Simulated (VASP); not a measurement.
Write the native input for VASP 6.6.1 that does the following.

- Task: single point
- Functional: PBE
- Potentials or basis: VASP PAW PBE potentials, release 64 (Na_pv, B)
- Cutoff: 500 eV
- k mesh: 6 × 6 × 6
- Occupations: gaussian, width 0.2 eV
- Spin: no spin polarisation
- Dipole correction: no
- Further INCAR settings: ALGO = Normal; EDIFF = 1e-06; NBANDS = 18

The structure of NaB4 lies in POSCAR:

```
NaB4
1.0
   -1.5398129686      1.5398129686      4.0496378907
    1.5398129686     -1.5398129686      4.0496378907
    1.5398129686      1.5398129686     -4.0496378907
Na B
1 4
Direct
    0.0000000000      0.0000000000      0.0000000000
    0.7500000000      0.2500000000      0.5000000000
    0.2500000000      0.7500000000      0.5000000000
    0.3806055538      0.3806055538      0.0000000000
    0.6193944462      0.6193944462      0.0000000000
```

The cell was built from a structure type or drawn by symmetry, and may not be a known phase.

These files were run (other wordings do the same):

INCAR

```
ALGO = Normal ; EDIFF = 1E-6
ENCUT = 500 ; GGA = PE
GGA_COMPAT = False ; ISIF = 2
ISMEAR = 0 ; LASPH = True
LCHARG = False ; LREAL = False
LWAVE = False ; NBANDS = 18
NELM = 120 ; PREC = Accurate
SIGMA = 0.2
```

KPOINTS

```
k-points
0
Gamma
  6 6 6
```

Potentials or basis: VASP PAW PBE potentials, release 64 (Na_pv, B).

Command:

```bash
$ cat potpaw_PBE.64/Na_pv/POTCAR potpaw_PBE.64/B/POTCAR > POTCAR
$ mpirun -np 1 vasp_std > vasp.out
```

It gave:

| Item | Value |
| --- | --- |
| Pressure | 0.2 GPa |
| Largest force | 0.007 eV/Å |
| Band gap on the k mesh | zero (an odd number of electrons rules out a gap without spin polarisation) |

Caveat: the k points lie up to 0.36 Å⁻¹ apart, too coarse for converged energies and pressures of a metal.

Run time: 28 s on 1 thread of Intel(R) Xeon(R) Platinum 8488C (Sapphire Rapids), with other jobs on the host, peak memory 0.19 GiB.
